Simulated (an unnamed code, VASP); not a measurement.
## Hg in VASP and in the unnamed code

```
Hg
1.0
     3.30674    0.00000    0.00000
    -1.65337    2.86372    0.00000
     0.00000    0.00000    5.64989
Hg
2
Direct
  0.66667 0.33333 0.75000
  0.33333 0.66667 0.25000
```

Alike in both runs: task single point; functional PBE; dispersion D3(BJ); k mesh 18 × 18 × 10; occupations gaussian, width 0.15 eV; no spin polarisation.

|  | VASP | unnamed code |
| --- | --- | --- |
| version | VASP 6.6.1 | unnamed code |
| potentials or method | VASP PAW PBE potentials, release 64 (Hg) | scalar-relativistic, plane waves, PAW |
| plane-wave cutoff (eV) | 520 | 420 |
| valence electrons in the cell | 24 | 40 |

The unnamed code gave:

| Property | Result |
| --- | --- |
| gap on the k mesh at the Fermi level (eV) | none |
| pressure (GPa) | -0.6 |
| traceless stress, the component that is largest in VASP (GPa) | -0.74 |

Q: Which values does VASP return?

A: gap on the k mesh at the Fermi level (eV): none; pressure (GPa): -0.4; traceless stress, the component that is largest in VASP (GPa): -0.78.

A gap of «none» marks a metal or a gap that the smearing closes. VASP's potentials hold 24 valence electrons a cell and the unnamed code's 40, so a difference there can come from the potentials and not from the codes.

Spin-orbit coupling is off throughout.

How long it took:

- unnamed code: 10 s of wall time on 1 thread of an Arm Neoverse V1, started by `dft run input.yaml --threads 1 --pin off --max-ram 2048MiB --backend cpu --events-out ev --progress --plain --runs-dir out`.

Each run was timed once on a shared host, so it is rough. A time includes anything else that the run computed. The unnamed code was a development build. These times show the scale of the cost.
